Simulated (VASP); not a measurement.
# Ni (P6_3/mmc) in VASP: single point with PBEsol

Aim: the single point of Ni with PBEsol.

Everything below comes from runs of VASP 6.6.1. Logs are shortened: lines on timing, memory, paths and dates and some standing lists are left out, and cuts for length are marked.

**1. The cell of the first run**

The structure is hexagonal, space group P6_3/mmc (No. 194). The conventional cell has a = 2.448 Å, b = 2.448 Å, c = 4.073 Å, α = 90.00°, β = 90.00°, γ = 120.00°. Within 3.2 Å of Ni (site symmetry -6m2) lie 12 Ni at 2.45 to 2.48 Å.

This isn't the form of Ni at room conditions, which is fcc.

**2. Single point, PBEsol, collinear spin, ferromagnetic start**

The input, INCAR:

```
ALGO = Normal ; EDIFF = 1E-6
ENCUT = 600 ; GGA = PS
GGA_COMPAT = F ; ISIF = 2
ISMEAR = -1 ; ISPIN = 2
LASPH = T ; LCHARG = F
LMAXMIX = 4 ; LORBIT = 11
LREAL = F ; LWAVE = F
MAGMOM = 1.5 1.5 ; NBANDS = 21
NELM = 200 ; PREC = Accurate
SIGMA = 0.05
```

The input, KPOINTS:

```
k-points
0
Gamma
  12 12 6
```

The input, POSCAR:

```
Ni
1.0
    2.4480200000      0.0000000000      0.0000000000
   -1.2240100000      2.1200500000      0.0000000000
    0.0000000000      0.0000000000      4.0728100000
Ni
2
Direct
    0.3333333333      0.6666666667      0.2500000000
    0.6666666667      0.3333333333      0.7500000000
```

Potentials or basis: VASP PAW PBE potentials, release 64 (Ni).

Run with:

```console
$ cat potpaw_PBE.64/Ni/POTCAR > POTCAR
$ mpirun -np 1 vasp_std > vasp.out
```

OUTCAR:

```text
EDIFF = 1E-6
   ENCUT = 600
   GGA = PS
   ISIF = 2
   ISMEAR = -1
   ISPIN = 2
   LASPH = T
   LORBIT = 11
   LREAL = F
   NELM = 200
   PREC = Accurate

 ion  position               nearest neighbor table
   1  0.333  0.667  0.250-   2 2.48   2 2.48   2 2.48   2 2.48   2 2.48   2 2.48
   2  0.667  0.333  0.750-   1 2.48   1 2.48   1 2.48   1 2.48   1 2.48   1 2.48

  LATTYP: Found a hexagonal cell.
 ALAT       =     2.4480200000
 C/A-ratio  =     1.6637159827

  Lattice vectors:

 A1 = (   2.4480200000,   0.0000000000,   0.0000000000)
 A2 = (  -1.2240100000,   2.1200500000,   0.0000000000)
 A3 = (   0.0000000000,   0.0000000000,   4.0728100000)

Analysis of symmetry for initial positions (statically):
=====================================================================
 Subroutine PRICEL returns:
 Original cell was already a primitive cell.

 Routine SETGRP: Setting up the symmetry group for a
 hexagonal supercell.

 Subroutine GETGRP returns: Found 24 space group operations
 (whereof 12 operations were pure point group operations)
 out of a pool of 24 trial point group operations.

The static configuration has the point symmetry D_3d.
 The point group associated with its full space group is D_6h.

Analysis of symmetry for dynamics (positions and initial velocities):
=====================================================================
 Subroutine PRICEL returns:
 Original cell was already a primitive cell.

 Routine SETGRP: Setting up the symmetry group for a
 hexagonal supercell.

 Subroutine GETGRP returns: Found 24 space group operations
 (whereof 12 operations were pure point group operations)
 out of a pool of 24 trial point group operations.

The dynamic configuration has the point symmetry D_3d.
 The point group associated with its full space group is D_6h.

Analysis of structural, dynamic, and magnetic symmetry:
=====================================================================
 Subroutine PRICEL returns:
 Original cell was already a primitive cell.

 Routine SETGRP: Setting up the symmetry group for a
 hexagonal supercell.

 Subroutine GETGRP returns: Found 24 space group operations
 (whereof 12 operations were pure point group operations)
 out of a pool of 24 trial point group operations.

The overall configuration has the point symmetry D_3d.
 The point group associated with its full space group is D_6h.

 Subroutine INISYM returns: Found 24 space group operations
 (whereof 12 operations are pure point group operations),
 and found     1 'primitive' translations

----------------------------------------------------------------------------------------

                                     Primitive cell

  volume of cell :      21.1376

  direct lattice vectors                    reciprocal lattice vectors
     2.448020000  0.000000000  0.000000000     0.408493395  0.235843494  0.000000000
    -1.224010000  2.120050000  0.000000000     0.000000000  0.471686989  0.000000000
     0.000000000  0.000000000  4.072810000     0.000000000  0.000000000  0.245530727

  length of vectors
     2.448020000  2.448022157  4.072810000     0.471687404  0.471686989  0.245530727

  position of ions in fractional coordinates (direct lattice)
     0.333333333  0.666666667  0.250000000
     0.666666667  0.333333333  0.750000000

  ion indices of the primitive-cell ions
   primitive index   ion index
                 1           1
                 2           2

----------------------------------------------------------------------------------------

 KPOINTS: k-points

Automatic generation of k-mesh.
 Grid dimensions read from file:
 generate k-points for:   12   12    6

 Generating k-lattice:

  Cartesian coordinates                     Fractional coordinates (reciprocal lattice)
     0.034041116  0.019653625  0.000000000     0.083333333  0.000000000  0.000000000
     0.000000000  0.039307249  0.000000000     0.000000000  0.083333333  0.000000000
     0.000000000  0.000000000  0.040921788     0.000000000  0.000000000  0.166666667

  Length of vectors
     0.039307284  0.039307249  0.040921788

  Shift w.r.t. Gamma in fractional coordinates (k-lattice)
     0.000000000  0.000000000  0.000000000

 Subroutine IBZKPT returns following result:
 ===========================================

 Found     76 irreducible k-points:

 Following reciprocal coordinates:
            Coordinates               Weight
  0.000000  0.000000  0.000000      1.000000
  0.083333 -0.000000  0.000000      6.000000
  0.166667  0.000000  0.000000      6.000000
  0.250000  0.000000  0.000000      6.000000
  0.333333  0.000000  0.000000      6.000000
  0.416667  0.000000  0.000000      6.000000
[... 16 lines left out ...]
  0.250000  0.000000  0.166667     12.000000
  0.333333  0.000000  0.166667     12.000000
 [... further k-points ...]
   k-points           NKPTS =     76   k-points in BZ     NKDIM =     76   number of bands    NBANDS=     21
   number of dos      NEDOS =    301   number of ions     NIONS =      2
   total plane-waves  NPLWV =  14400
   dimension x,y,z NGX =    20 NGY =   20 NGZ =   36
   dimension x,y,z NGXF=    40 NGYF=   40 NGZF=   72
   ions per type =               2
   NGX,Y,Z   is equivalent  to a cutoff of  13.58, 13.58, 14.69 a.u.
   NGXF,Y,Z  is equivalent  to a cutoff of  27.16, 27.16, 29.39 a.u.
 SYSTEM =  unknown system
   PREC   = accura    normal or accurate (medium, high low for compatibility)
   ISTART =      0    job   : 0-new  1-cont  2-samecut
   ICHARG =      2    charge: 1-file 2-atom 10-const
   ISPIN  =      2    spin polarized calculation?
   LNONCOLLINEAR =      F non collinear calculations
   LSORBIT =      F    spin-orbit coupling
   LASPH  =      T    aspherical Exc in radial PAW
   ENCUT  =  600.0 eV  44.10 Ry    6.64 a.u.   4.89  4.89  8.13*2*pi/ulx,y,z
   NELM   =    200;   NELMIN=  2; NELMDL= -5     # of ELM steps
   EDIFF  = 0.1E-05   stopping-criterion for ELM
   LREAL  =      F    real-space projection
   EDIFFG = 0.1E-04   stopping-criterion for IOM
   NSW    =      0    number of steps for IOM
   IBRION =     -1    ionic relax: 0-MD 1-quasi-New 2-CG
   NFREE  =      0    steps in history (QN), initial steepest desc. (CG)
   ISIF   =      2    stress and relaxation
   ISYM   =      2    0-nonsym 1-usesym 2-fastsym
   POTIM  = 0.5000    time-step for ionic-motion
   TEBEG  =    0.0;   TEEND  =   0.0 temperature during run
   PSTRESS=    0.0 pullay stress
   NELECT =      20.0000    total number of electrons
   NUPDOWN=      -1.0000    fix difference up-down
   EMIN   =  10.00;   EMAX   =-10.00  energy-range for DOS
   EFERMI =   0.00;   METHOD = LEGACY
   ISMEAR =    -1;   SIGMA  =   0.05  broadening in eV -4-tet -1-fermi 0-gaus
   EFERMI_NEDOS =   21; number of points for ismear=-14 and -15
   IALGO  =     38    algorithm
   IMIX   =      4    mixing-type and parameters
     AMIX     =   0.40;   BMIX     =  1.00
     AMIX_MAG =   1.60;   BMIX_MAG =  1.00
  volume/ion in A,a.u.               =      10.57        71.32
  Fermi-wavevector in a.u.,A,eV,Ry     =   1.607187  3.037143 35.144532  2.583050
  Thomas-Fermi vector in A             =   2.703256
   LORBIT       =     11    0 simple, 1 ext, 2 COOP (PROOUT), +10 PAW based schemes
   GGA     = PS    functional components
   LHFCALC =     F    Hartree Fock is set to
   AEXX    =    0.0000 exact exchange contribution
   IVDW    =     0    specifies the selected vdW correction
   LEPSILON=     F    determine dielectric tensor
   LRPA    =     F    only Hartree local field effects (RPA)
 spin polarized calculation
  energy-cutoff  :      600.00
  volume of cell :       21.14
 maximum number of plane-waves:       726
 NGX is ok and might be reduce to    20

 number of electron      20.0000004 magnetization       1.3672254

 Free energy of the ion-electron system (eV)
  ---------------------------------------------------
  ext. energy  EPLUGINS =         0.00000000
  ---------------------------------------------------
  free energy    TOTEN  =       -12.22805825 eV

  energy without entropy =      -12.19557679  energy(sigma->0) =      -12.21181752

 E-fermi :   9.6184     XC(G=0): -13.6090

 val. band max:        9.6129975976   @ k =   0.4167   0.1667   0.3333
 cond. band min:       9.6269820582   @ k =   0.5000   0.0000   0.1667
 fundamental gap:      0.0139844606
 Fermi energy:         9.6184444751

 spin component 1

 k-point     1 :       0.0000    0.0000    0.0000
  band No.  band energies     occupation
      1       0.3320      1.00000
      2       4.5479      1.00000
      3       7.0025      1.00000
      4       7.1635      1.00000
      5       7.1635      1.00000
      6       7.4275      1.00000
[... 13 lines left out ...]
     20      36.2929      0.00000
     21      40.2025      0.00000
[... 529 lines left out ...]
 k-point    24 :       0.3333    0.0000    0.1667
  band No.  band energies     occupation
      1       3.8236      1.00000
      2       5.3819      1.00000
      3       5.7521      1.00000
      4       6.4842      1.00000
      5       7.1293      1.00000
      6       7.4116      1.00000
[... 13 lines left out ...]
     20      34.2487      0.00000
     21      37.2302      0.00000

 [... further k-points ...]

 spin component 2

 k-point     1 :       0.0000    0.0000    0.0000
  band No.  band energies     occupation
      1       0.3380      1.00000
      2       4.9767      1.00000
      3       7.7402      1.00000
      4       7.8834      1.00000
      5       7.8834      1.00000
      6       8.1665      1.00000
[... 13 lines left out ...]
     20      36.4125      0.00000
     21      40.3208      0.00000
[... 529 lines left out ...]
 k-point    24 :       0.3333    0.0000    0.1667
  band No.  band energies     occupation
      1       3.9386      1.00000
      2       5.8871      1.00000
      3       6.2680      1.00000
      4       7.0727      1.00000
      5       7.7879      1.00000
      6       8.1002      1.00000
[... 13 lines left out ...]
     20      34.3733      0.00000
     21      37.3242      0.00000

 [... further k-points ...]
[... 5 lines left out ...]
  --------------------------------------------------------------------------------------
  -------------------------------------------------------------------------------------
  Total       -0.2352426     -0.2352431     -0.7254801      0.0000000      0.0000000      0.0000000
  in kB      -17.8308199    -17.8308618    -54.9896403      0.0000000      0.0000000      0.0000000
  external PRESSURE =     -30.2171073 kB  Pullay stress =       0.0000000 kB

 VOLUME and BASIS-vectors are now :
 -----------------------------------------------------------------------------
  energy-cutoff  :      600.00
  volume of cell :       21.14
      direct lattice vectors                 reciprocal lattice vectors
     2.448020000  0.000000000  0.000000000     0.408493395  0.235843494  0.000000000
    -1.224010000  2.120050000  0.000000000     0.000000000  0.471686989  0.000000000
     0.000000000  0.000000000  4.072810000     0.000000000  0.000000000  0.245530727

 POSITION                                       TOTAL-FORCE (eV/Angst)
 -----------------------------------------------------------------------------------
     -0.00000      1.41337      1.01820         0.000000     -0.000000      0.000000
      1.22401      0.70668      3.05461        -0.000000      0.000000      0.000000
 -----------------------------------------------------------------------------------
    total drift:                               -0.000000      0.000000     -0.000000

  FREE ENERGIE OF THE ION-ELECTRON SYSTEM (eV)
  ---------------------------------------------------
  free  energy   TOTEN  =       -12.2280582455 eV

  energy  without entropy=      -12.1955767868  energy(sigma->0) =      -12.21181752

 total charge

# of ion       s       p       d       tot
------------------------------------------
    1        0.514   0.532   8.321   9.366
    2        0.514   0.532   8.321   9.366
--------------------------------------------------
tot          1.028   1.063  16.641  18.733

 magnetization (x)

# of ion       s       p       d       tot
------------------------------------------
    1       -0.003  -0.022   0.714   0.689
    2       -0.003  -0.022   0.714   0.689
--------------------------------------------------
tot         -0.007  -0.043   1.428   1.378
```

It took 75 s on 1 thread of Intel Xeon 8481C, shared host; peak memory 0.19 GiB.

Results:

```yaml
Free_energy: -12.2281 eV
Pressure: -3.0 GPa
Net_moment: 1.37 μB per cell
Site_moments: Ni +0.69 μB
Valence_electrons_inside_the_program's_atomic_spheres: Ni 9.37
```

Caveat: the cell stands under tension; the PAW data sets were made with another functional, which shifts forces and pressure a little.
